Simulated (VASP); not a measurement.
# Sn in VASP: notebook

Runs on Sn. Level: PBEsol. Tasks: relaxation of the atoms.

Everything below comes from runs of VASP 6.6.1. Logs are shortened: lines on timing, memory, paths and dates and some standing lists are left out, and cuts for length are marked.

### Step 1. The cell of the first run

The cell holds a slab with vacuum, 6 atoms: a = 4.626 Å, b = 4.626 Å, c = 25.177 Å, α = 90.00°, β = 90.00°, γ = 90.00°.

### Step 2. Relaxation of the atoms, PBEsol

The input, INCAR:

```
SYSTEM = Sn
ALGO = Normal ; DIPOL = 0.5 0.5 0.500
EDIFF = 1E-7 ; EDIFFG = -0.03
ENCUT = 520 ; GGA = PS
IBRION = 2 ; IDIPOL = 3
ISIF = 2 ; ISMEAR = 0
KPAR = 4 ; LASPH = .True.
LCHARG = .False. ; LDIPOL = .True.
LREAL = .False. ; LWAVE = .False.
NELM = 80 ; NSW = 90
PREC = Accurate ; SIGMA = 0.1
```

The input, KPOINTS:

```
k-points
0
Gamma
  6 6 1
  0 0 0
```

The input, POSCAR:

```
Sn
1.0
    4.6255803385      0.0000000000      0.0000000000
    0.0000000000      4.6255803385      0.0000000000
    0.0000000000      0.0000000000     25.1769480607
Sn
6
Selective dynamics
Direct
    0.0000000000      0.5000000000      0.3376104196  F F F
    0.0000000000      0.0000000000      0.4025662518  F F F
    0.5000000000      0.0000000000      0.4675220839  F F F
    0.5000000000      0.5000000000      0.5324779161  T T T
    0.0000000000      0.5000000000      0.5974337482  T T T
    0.0000000000      0.0000000000      0.6623895804  T T T
```

Potentials or basis: VASP PAW PBE potentials, release 64 (Sn_d).

Run with:

```console
$ cat potpaw_PBE.64/Sn_d/POTCAR > POTCAR
$ mpirun -np 4 vasp_std > vasp.out
```

OUTCAR:

```text
SYSTEM = Sn
   EDIFF = 1E-7
   EDIFFG = -0.03
   ENCUT = 520
   GGA = PS
   IBRION = 2
   ISIF = 2
   ISMEAR = 0
   LASPH = .True.
   LREAL = .False.
   NELM = 80
   NSW = 90
   PREC = Accurate

 ion  position               nearest neighbor table
   1  0.000  0.500  0.338-   2 2.83   2 2.83
   2  0.000  0.000  0.403-   3 2.83   3 2.83   1 2.83   1 2.83
   3  0.500  0.000  0.468-   2 2.83   2 2.83   4 2.83   4 2.83
   4  0.500  0.500  0.532-   5 2.83   5 2.83   3 2.83   3 2.83
   5  0.000  0.500  0.597-   4 2.83   4 2.83   6 2.83   6 2.83
   6  0.000  0.000  0.662-   5 2.83   5 2.83

  LATTYP: Found a simple tetragonal cell.
 ALAT       =     4.6255803385
 C/A-ratio  =     5.4429814679

  Lattice vectors:

 A1 = (   4.6255803385,   0.0000000000,   0.0000000000)
 A2 = (   0.0000000000,   4.6255803385,   0.0000000000)
 A3 = (   0.0000000000,   0.0000000000,  25.1769480607)

Analysis of symmetry for initial positions (statically):
=====================================================================
 Subroutine PRICEL returns:
 Original cell was already a primitive cell.

 Routine SETGRP: Setting up the symmetry group for a
 simple tetragonal supercell.

 Subroutine GETGRP returns: Found  8 space group operations
 (whereof  4 operations were pure point group operations)
 out of a pool of 16 trial point group operations.

The static configuration has the point symmetry C_2v.
 The point group associated with its full space group is D_2h.

Analysis of symmetry for dynamics (positions and initial velocities):
=====================================================================
 Subroutine PRICEL returns:
 Original cell was already a primitive cell.

 Routine SETGRP: Setting up the symmetry group for a
 simple tetragonal supercell.

 Subroutine GETGRP returns: Found  8 space group operations
 (whereof  4 operations were pure point group operations)
 out of a pool of 16 trial point group operations.

The dynamic configuration has the point symmetry C_2v.
 The point group associated with its full space group is D_2h.

Analysis of constrained symmetry for selective dynamics:
=====================================================================
 Subroutine PRICEL returns:
 Original cell was already a primitive cell.

 Routine SETGRP: Setting up the symmetry group for a
 simple tetragonal supercell.

 Subroutine GETGRP returns: Found  4 space group operations
 (whereof  4 operations were pure point group operations)
 out of a pool of 16 trial point group operations.

The constrained configuration has the point symmetry C_2v.

 Subroutine INISYM returns: Found  4 space group operations
 (whereof  4 operations are pure point group operations),
 and found     1 'primitive' translations

----------------------------------------------------------------------------------------

                                     Primitive cell

  volume of cell :     538.6858

  direct lattice vectors                    reciprocal lattice vectors
     4.625580338  0.000000000  0.000000000     0.216189089  0.000000000  0.000000000
     0.000000000  4.625580338  0.000000000     0.000000000  0.216189089  0.000000000
     0.000000000  0.000000000 25.176948061     0.000000000  0.000000000  0.039718873

  length of vectors
     4.625580338  4.625580338 25.176948061     0.216189089  0.216189089  0.039718873

  position of ions in fractional coordinates (direct lattice)
     0.000000000  0.500000000  0.337610420
     0.000000000  0.000000000  0.402566252
     0.500000000  0.000000000  0.467522084
     0.500000000  0.500000000  0.532477916
     0.000000000  0.500000000  0.597433748
     0.000000000  0.000000000  0.662389580

  ion indices of the primitive-cell ions
   primitive index   ion index
                 1           1
                 2           2
                 3           3
                 4           4
                 5           5
                 6           6

----------------------------------------------------------------------------------------

 KPOINTS: k-points

Automatic generation of k-mesh.
 Grid dimensions read from file:
 generate k-points for:    6    6    1

 Generating k-lattice:

  Cartesian coordinates                     Fractional coordinates (reciprocal lattice)
     0.036031515  0.000000000  0.000000000     0.166666667  0.000000000  0.000000000
     0.000000000  0.036031515  0.000000000     0.000000000  0.166666667  0.000000000
     0.000000000  0.000000000  0.039718873     0.000000000  0.000000000  1.000000000

  Length of vectors
     0.036031515  0.036031515  0.039718873

  Shift w.r.t. Gamma in fractional coordinates (k-lattice)
     0.000000000  0.000000000  0.000000000

 Subroutine IBZKPT returns following result:
 ===========================================

 Found     16 irreducible k-points:

 Following reciprocal coordinates:
            Coordinates               Weight
  0.000000  0.000000  0.000000      1.000000
  0.166667  0.000000  0.000000      2.000000
  0.000000  0.166667  0.000000      2.000000
  0.333333  0.000000  0.000000      2.000000
  0.000000  0.333333  0.000000      2.000000
  0.500000  0.000000  0.000000      1.000000
[... 8 lines left out ...]
 -0.333333  0.500000  0.000000      2.000000
  0.500000  0.500000  0.000000      1.000000
   k-points           NKPTS =     16   k-points in BZ     NKDIM =     16   number of bands    NBANDS=     50
   number of dos      NEDOS =    301   number of ions     NIONS =      6
   total plane-waves  NPLWV = 248832
   dimension x,y,z NGX =    36 NGY =   36 NGZ =  192
   dimension x,y,z NGXF=    72 NGYF=   72 NGZF=  384
   ions per type =               6
   NGX,Y,Z   is equivalent  to a cutoff of  12.94, 12.94, 12.68 a.u.
   NGXF,Y,Z  is equivalent  to a cutoff of  25.88, 25.88, 25.36 a.u.
 SYSTEM =  Sn
   PREC   = accura    normal or accurate (medium, high low for compatibility)
   ISTART =      0    job   : 0-new  1-cont  2-samecut
   ICHARG =      2    charge: 1-file 2-atom 10-const
   ISPIN  =      1    spin polarized calculation?
   LNONCOLLINEAR =      F non collinear calculations
   LSORBIT =      F    spin-orbit coupling
   LASPH  =      T    aspherical Exc in radial PAW
   ENCUT  =  520.0 eV  38.22 Ry    6.18 a.u.   8.60  8.60 46.81*2*pi/ulx,y,z
   NELM   =     80;   NELMIN=  2; NELMDL= -5     # of ELM steps
   EDIFF  = 0.1E-06   stopping-criterion for ELM
   LREAL  =      F    real-space projection
   EDIFFG = -.3E-01   stopping-criterion for IOM
   NSW    =     90    number of steps for IOM
   IBRION =      2    ionic relax: 0-MD 1-quasi-New 2-CG
   NFREE  =      1    steps in history (QN), initial steepest desc. (CG)
   ISIF   =      2    stress and relaxation
   ISYM   =      2    0-nonsym 1-usesym 2-fastsym
   POTIM  = 0.5000    time-step for ionic-motion
   TEBEG  =    0.0;   TEEND  =   0.0 temperature during run
   PSTRESS=    0.0 pullay stress
   NELECT =      84.0000    total number of electrons
   NUPDOWN=      -1.0000    fix difference up-down
   EMIN   =  10.00;   EMAX   =-10.00  energy-range for DOS
   EFERMI =   0.00;   METHOD = LEGACY
   ISMEAR =     0;   SIGMA  =   0.10  broadening in eV -4-tet -1-fermi 0-gaus
   EFERMI_NEDOS =   21; number of points for ismear=-14 and -15
   IALGO  =     38    algorithm
   IMIX   =      4    mixing-type and parameters
     AMIX     =   0.40;   BMIX     =  1.00
     AMIX_MAG =   1.60;   BMIX_MAG =  1.00
  volume/ion in A,a.u.               =      89.78       605.87
  Fermi-wavevector in a.u.,A,eV,Ry     =   0.881163  1.665156 10.564211  0.776448
  Thomas-Fermi vector in A             =   2.001621
   LORBIT       =      0    0 simple, 1 ext, 2 COOP (PROOUT), +10 PAW based schemes
   GGA     = PS    functional components
   LHFCALC =     F    Hartree Fock is set to
   AEXX    =    0.0000 exact exchange contribution
   IVDW    =     0    specifies the selected vdW correction
   LEPSILON=     F    determine dielectric tensor
   LRPA    =     F    only Hartree local field effects (RPA)
 conjugate gradient relaxation of ions
 non-spin polarized calculation
 Gauss-broadening in eV      SIGMA  =   0.10
  energy-cutoff  :      520.00
  volume of cell :      538.69
 maximum number of plane-waves:     14534
 NGX is ok and might be reduce to    36

--------------------------------------- Ionic step        1  -------------------------------------------

 number of electron      84.0000013 magnetization

 Free energy of the ion-electron system (eV)
  ---------------------------------------------------
  ext. energy  EPLUGINS =         0.00000000
  ---------------------------------------------------
  free energy    TOTEN  =       -22.65826360 eV

  energy without entropy =      -22.62165699  energy(sigma->0) =      -22.63996030

------------------------ aborting loop because EDIFF is reached ----------------------------------------

  FORCE on cell =-STRESS in cart. coord.  units (eV):
  Direction    XX          YY          ZZ          XY          YZ          ZX
  --------------------------------------------------------------------------------------
  -------------------------------------------------------------------------------------
  Total       -1.5814987     -0.3611562      0.2664850      0.0000000      0.0000000      0.0000000
  in kB       -4.7037462     -1.0741629      0.7925886      0.0000000      0.0000000      0.0000000
  external PRESSURE =      -1.6617735 kB  Pullay stress =       0.0000000 kB
[... 61 lines left out ...]
  FREE ENERGIE OF THE ION-ELECTRON SYSTEM (eV)
  ---------------------------------------------------
  free  energy   TOTEN  =       -22.6588071068 eV

  energy  without entropy=      -22.6222912287  energy(sigma->0) =      -22.64054917

 dipolmoment           0.000000      0.000000     -0.003791 electrons x Angstroem

--------------------------------------- Ionic step        3  -------------------------------------------

 number of electron      84.0000011 magnetization

 dipolmoment           0.000000      0.000000      0.000488 electrons x Angstroem

 Free energy of the ion-electron system (eV)
  ---------------------------------------------------
  ext. energy  EPLUGINS =         0.00000000
  ---------------------------------------------------
  free energy    TOTEN  =       -22.65923345 eV

  energy without entropy =      -22.62287735  energy(sigma->0) =      -22.64105540

 E-fermi :  -0.8673     XC(G=0):  -4.1269

 val. band max:       -0.8812015412   @ k =   0.5000   0.1667   0.0000
 cond. band min:      -0.8469891741   @ k =   0.3333   0.1667   0.0000
 fundamental gap:      0.0342123670
 Fermi energy:        -0.8672554730

 k-point     1 :       0.0000    0.0000    0.0000
  band No.  band energies     occupation
      1     -22.2013      2.00000
      2     -22.1406      2.00000
      3     -22.1157      2.00000
      4     -22.1017      2.00000
      5     -22.1008      2.00000
      6     -22.0510      2.00000
[... 837 lines left out ...]
     49       3.5772      0.00000
     50       3.5784      0.00000

------------------------ aborting loop because EDIFF is reached ----------------------------------------

 vacuum level on the upper side and lower side of the slab       (xc-potential included)        -0.005        -0.009

  FORCE on cell =-STRESS in cart. coord.  units (eV):
  Direction    XX          YY          ZZ          XY          YZ          ZX
  --------------------------------------------------------------------------------------
  -------------------------------------------------------------------------------------
  Total       -1.6710842     -0.3030567      0.1927711      0.0000000      0.0000000      0.0000000
  in kB       -4.9701944     -0.9013613      0.5733462      0.0000000      0.0000000      0.0000000
  external PRESSURE =      -1.7660698 kB  Pullay stress =       0.0000000 kB
[... 21 lines left out ...]
  FREE ENERGIE OF THE ION-ELECTRON SYSTEM (eV)
  ---------------------------------------------------
  free  energy   TOTEN  =       -22.6592334474 eV

  energy  without entropy=      -22.6228773490  energy(sigma->0) =      -22.64105540

 reached required accuracy - stopping structural energy minimisation

 vacuum level on the upper side and lower side of the slab         3.706         3.702
```

It took 4.5 min on 4 MPI ranks of Intel Xeon Platinum 8488C (Sapphire Rapids), shared host; peak memory 0.72 GiB.

What came out:

```
Free energy               : -22.6592 eV
Energy gained by relaxing : 0.2 meV/atom
Ionic steps               : 3
Band gap on the k mesh    : zero (bands 42 and 43 overlap by 0.93 eV)
```

Step by step:
```tsv
step	energy change (eV)	largest force on free atoms (eV/Å)	pressure (GPa)
1	0.0000	0.1015	-0.17
2	-0.0005	0.0642	-0.17
3	-0.0010	0.0229	-0.18
```

Final structure:
```
Sn
1.0
     4.62558    0.00000    0.00000
     0.00000    4.62558    0.00000
     0.00000    0.00000   25.17695
Sn
6
Cartesian
  0.0000 2.3128 8.5000
  0.0000 0.0000 10.1354
  2.3128 0.0000 11.7708
  2.3128 2.3128 13.3928
  0.0000 2.3128 15.0437
  0.0000 0.0000 16.6841
```

Levels at points of the mesh, in eV from the Fermi level:
```
           k point  band 38  band 39  band 40  band 41  band 42  band 43  band 44  band 45  band 46  band 47
(0.00, 0.00, 0.00)    -1.71    -0.93    -0.75    -0.03     0.57     1.15     1.31     1.31     1.74     1.89
(0.50, 0.00, 0.00)    -1.11    -0.92    -0.83    -0.60    -0.56     0.25     0.35     1.74     1.79     1.99
(0.00, 0.50, 0.00)    -1.99    -0.76    -0.72    -0.66    -0.66     1.23     1.24     1.80     1.81     3.51
(0.50, 0.50, 0.00)    -2.37    -2.24    -2.22    -0.70    -0.69    -0.29    -0.28     2.20     2.21     2.32
```

Caveat: the PAW data sets were made with another functional, which shifts forces and pressure a little; spin-orbit coupling is left out, which moves the levels of the heavy elements.

### Step 3. Relaxation of the atoms, PBEsol

INCAR is that of step 2.

KPOINTS is that of step 2.

The input, POSCAR:

```
Sn
1.0
    4.6255804272      0.0000000000      0.0000000000
    0.0000000000      4.6255804272      0.0000000000
    0.0000000000      0.0000000000     25.1769482175
Sn
6
Selective dynamics
Direct
    0.0000000000      0.5000000000      0.3376104175  F F F
    0.0000000000      0.0000000000      0.4025662505  F F F
    0.5000000000      0.0000000000      0.4675220835  F F F
    0.5000000000      0.5000000000      0.5324779165  T T T
    0.0000000000      0.5000000000      0.5974337495  T T T
    0.0000000000      0.0000000000      0.6623895825  T T T
```

Potentials or basis: VASP PAW PBE potentials, release 64 (Sn_d).

Run with:

```console
$ cat potpaw_PBE.64/Sn_d/POTCAR > POTCAR
$ mpirun -np 4 vasp_std > vasp.out
```

Wall time 4.2 min (4 MPI ranks of Intel Xeon 6975P-C (Granite Rapids), shared host); peak memory 0.72 GiB.

The run converged. Its results:

```yaml
Free_energy: -22.6592 eV
Energy_gained_by_relaxing: 0.2 meV/atom
Ionic_steps: 3
Band_gap_on_the_k_mesh: zero (bands 42 and 43 overlap by 0.93 eV)
```

The path:
| step | energy change (eV) | largest force on free atoms (eV/Å) | pressure (GPa) |
| --- | --- | --- | --- |
| 1 | 0.0000 | 0.1015 | -0.17 |
| 2 | -0.0005 | 0.0642 | -0.17 |
| 3 | -0.0010 | 0.0229 | -0.18 |

Final structure:
```xyz
6
Lattice="4.6256 0.0000 0.0000 0.0000 4.6256 0.0000 0.0000 0.0000 25.1769" Properties=species:S:1:pos:R:3 pbc="T T T"
Sn    0.0000    2.3128    8.5000
Sn    0.0000    0.0000   10.1354
Sn    2.3128    0.0000   11.7708
Sn    2.3128    2.3128   13.3928
Sn    0.0000    2.3128   15.0437
Sn    0.0000    0.0000   16.6841
```

Levels at points of the mesh, in eV from the Fermi level:
```csv
k point,band 40,band 41,band 42,band 43,band 44,band 45
"(0.00, 0.00, 0.00)",-0.75,-0.03,0.57,1.15,1.31,1.31
"(0.50, 0.00, 0.00)",-0.83,-0.60,-0.56,0.25,0.35,1.74
"(0.00, 0.50, 0.00)",-0.72,-0.66,-0.66,1.23,1.24,1.80
"(0.50, 0.50, 0.00)",-2.22,-0.70,-0.69,-0.29,-0.28,2.20
```

Caveat: the PAW data sets were made with another functional, which shifts forces and pressure a little; spin-orbit coupling is left out, which moves the levels of the heavy elements.

The gap in the log of VASP goes by the Fermi energy; the results here count the filled bands.